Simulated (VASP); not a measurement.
Runs of VASP 6.6.1 on Y2Si3O. The structure is that of space group P6/mmm (No. 191), or close to it. The cells are those of the table. The cell was generated, and may not be a known phase.

```tsv
level	spin	cell	k mesh	gap on the mesh (eV)	pressure (GPa)	moment (μB)
PBE	collinear, ferromagnetic start	a = 5.049, b = 5.049, c = 5.106 Å, angles 90.0, 90.0, 120.0°, 6 atoms	6 × 6 × 4	none	7.6	0.00
PBE	collinear, ferromagnetic start	a = 5.614, b = 5.614, c = 4.844 Å, angles 90.0, 90.0, 120.0°, 6 atoms	6 × 6 × 4	none	0.0	0.00
PBE+D3(BJ)	off	a = 5.614, b = 5.614, c = 4.844 Å, angles 90.0, 90.0, 120.0°, 6 atoms	12 × 12 × 8	none	(a)	-
PBE+D3(BJ)	off	a = 5.544, b = 5.544, c = 4.812 Å, angles 90.0, 90.0, 120.0°, 6 atoms	12 × 12 × 8	none	-0.3	-
```

Alike in all rows: task single point; potentials or basis VASP PAW PBE potentials, release 64 (Y_sv, Si, O); cutoff (eV) 600; smearing gaussian 0.1 eV.

Fill in the values left out.

(a) -2.3.

Caveats: three body term missing (at least some runs); the stress differs along the axes, from -1 to 12 GPa (at least some runs).

A k mesh can miss the band edges, and the runs leave out spin-orbit coupling on Y.

A gap of «none» marks levels without a gap at the run's occupations.

Wall time of the runs with 6 atoms in the input: PBE single point (2 runs), 3.1 to 6.3 min each; PBE+D3(BJ) single point (2 runs), 8.4 to 10 min each. They ran on one MPI rank of virtual AMD Turin. Launch command: `mpirun -np 1 vasp_std > vasp.out`. The times give a sense of scale, and aren't a controlled comparison. The hosts were shared, so the times are rough.
